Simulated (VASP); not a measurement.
Input of a VASP 6.6.1 run:

File INCAR:

```
PREC     = Accurate       # precision mode
ENCUT    = 520            # plane-wave cutoff, eV
EDIFF    = 1E-8           # SCF threshold, eV
ISMEAR   = -1             # smearing method
SIGMA    = 0.02           # smearing width, eV
LREAL    = False          # projectors in reciprocal space
LASPH    = True           # aspherical terms in the spheres
NELM     = 120            # most SCF steps
ALGO     = Normal         # electronic algorithm
ISIF     = 2              # what is computed and relaxed
LWAVE    = False          # write WAVECAR
LCHARG   = False          # write CHGCAR
GGA      = PE             # functional
LEFG     = True         
NBANDS   = 13             # bands
GGA_COMPAT= False
```

KPOINTS

```
regular mesh
0
Gamma
  6 6 9
```

File POSCAR:

```
MgH2
1.0
    4.4766940000      0.0000000000      0.0000000000
    0.0000000000      4.4766940000      0.0000000000
    0.0000000000      0.0000000000      2.9925370000
Mg H
2 4
Direct
    0.5000000000      0.5000000000      0.5000000000
    0.0000000000      0.0000000000      0.0000000000
    0.6955720000      0.6955720000      0.0000000000
    0.8044280000      0.1955720000      0.5000000000
    0.3044280000      0.3044280000      0.0000000000
    0.1955720000      0.8044280000      0.5000000000
```

Potentials or basis: VASP PAW PBE potentials, release 64 (Mg, H).

Command:

```sh
$ cat potpaw_PBE.64/Mg/POTCAR potpaw_PBE.64/H/POTCAR > POTCAR
$ mpirun -np 1 vasp_std > vasp.out
```

Problem. Predict the pressure.

Solution. 1.0 GPa.

Problem. Predict the largest force.

Solution. 0.007 eV/Å.

Problem. Predict the band gap on the k mesh.

Solution. 3.94 eV (least direct gap 4.80 eV).

Electric field gradients, principal values (V/Å²):
```csv
atom,least,middle,greatest (by size)
1 Mg,0.135,5.668,-5.803
2 Mg,0.135,5.668,-5.803
3 H,1.083,4.387,-5.470
4 H,1.083,4.387,-5.470
5 H,1.083,4.387,-5.470
6 H,1.083,4.387,-5.470
```

Caveat: without QUAD_EFG the Cq values of the log hold for a quadrupole moment of 1 mb, not for the nuclei. A k mesh can miss the band edges.

Cost: the VASP run behind this (6 atoms in its input) took 38 s (wall time) on one MPI rank of Intel Xeon (Emerald Rapids). The host was shared, so the time is rough.
